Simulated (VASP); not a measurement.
## KBr: single point with PBE

The system is KBr.

```xyz
2
Lattice="0.0000 3.2925 3.2925 3.2925 0.0000 3.2925 3.2925 3.2925 0.0000" Properties=species:S:1:pos:R:3 pbc="T T T"
K     0.0450    0.0000    0.0000
Br    3.2925    3.2925    3.2925
```

This cell differs from its parent crystal: one atom moved.

```json
{
  "Program": "VASP 6.6.1",
  "Task": "single point",
  "Functional": "PBE",
  "Potentials or basis": "VASP PAW PBE potentials, release 64 (K_sv, Br)",
  "Cutoff": "500 eV",
  "k mesh": "6 × 6 × 6",
  "Occupations": "gaussian, width 0.02 eV",
  "Spin": "no spin polarisation",
  "Dipole correction": "no",
  "Further INCAR settings": "ALGO = Normal; EDIFF = 1e-06; NBANDS = 15"
}
```

* Pressure: 0.9 GPa
* Largest force: 0.058 eV/Å
* Band gap on the k mesh: 4.45 eV

Forces in eV/Å, atoms in the order of the input:
```
K   -0.058  0.000  0.000
Br   0.058  0.000  0.000
```

Levels at points of the mesh, in eV from the valence-band top:
```
           k point  band 5  band 6  band 7  band 8  band 9  band 10  band 11  band 12
(0.00, 0.00, 0.00)  -11.24    0.00    0.00    0.00    4.45     7.61     7.61     7.61
(0.50, 0.00, 0.00)  -10.99   -1.19   -0.34   -0.34    6.61     8.26     9.77     9.78
(0.50, 0.50, 0.00)  -11.28   -0.82   -0.29   -0.29    5.86     7.22     9.38     9.55
(0.00, 0.50, 0.50)  -11.28   -0.82   -0.29   -0.29    5.86     7.22     9.38     9.45
```

Wall time 50 s on 1 thread of Intel Xeon 8259CL, with other jobs on the host, peak memory 0.21 GiB.

Caveat: the cell differs from its parent crystal (one atom moved).
